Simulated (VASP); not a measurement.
Input of a VASP 6.6.1 run:

INCAR

```
PREC = Accurate
ENCUT = 520
EDIFF = 1E-8
ISMEAR = 0
SIGMA = 0.05
LREAL = False
LASPH = True
NELM = 150
ALGO = Fast
ISIF = 2
LWAVE = False
LCHARG = False
ISPIN = 2
MAGMOM = 7.16 0 0 0
LORBIT = 11
LMAXMIX = 6
GGA = PS
LEFG = True
NBANDS = 32
```

The input KPOINTS:

```
regular mesh
0
Gamma
  12 12 12
```

POSCAR

```
CmF3
1.0
    0.0000000000      2.8362210424      2.8362210424
    2.8362210424      0.0000000000      2.8362210424
    2.8362210424      2.8362210424      0.0000000000
Cm F
1 3
Direct
    0.0000000000      0.0000000000      0.0000000000
    0.5000000000      0.5000000000      0.5000000000
    0.2500000000      0.2500000000      0.2500000000
    0.7500000000      0.7500000000      0.7500000000
```

Potentials or basis: VASP PAW PBE potentials, release 64 (Cm, F).

Command:

```bash
$ cat potpaw_PBE.64/Cm/POTCAR potpaw_PBE.64/F/POTCAR > POTCAR
$ mpirun -np 1 vasp_std > vasp.out
```

(1) What does it give for the site moments?

(2) What does it give for the net moment?

(3) What does it give for the band gap on the k mesh?

Results:

(1) Cm +6.75; F +0.01, +0.02 (each value once) μB.

(2) 7.00 μB per cell.

(3) 2.98 eV.

Caveat: the magnetic or orbital state may not be the lowest; spin-orbit coupling is left out, which moves the levels of the heavy elements.

Timing: the VASP run behind this (4 atoms in its input) took 5.5 min (wall time) on one MPI rank of Intel Xeon Platinum 8559C (Emerald Rapids). The host was shared, so the time is rough.
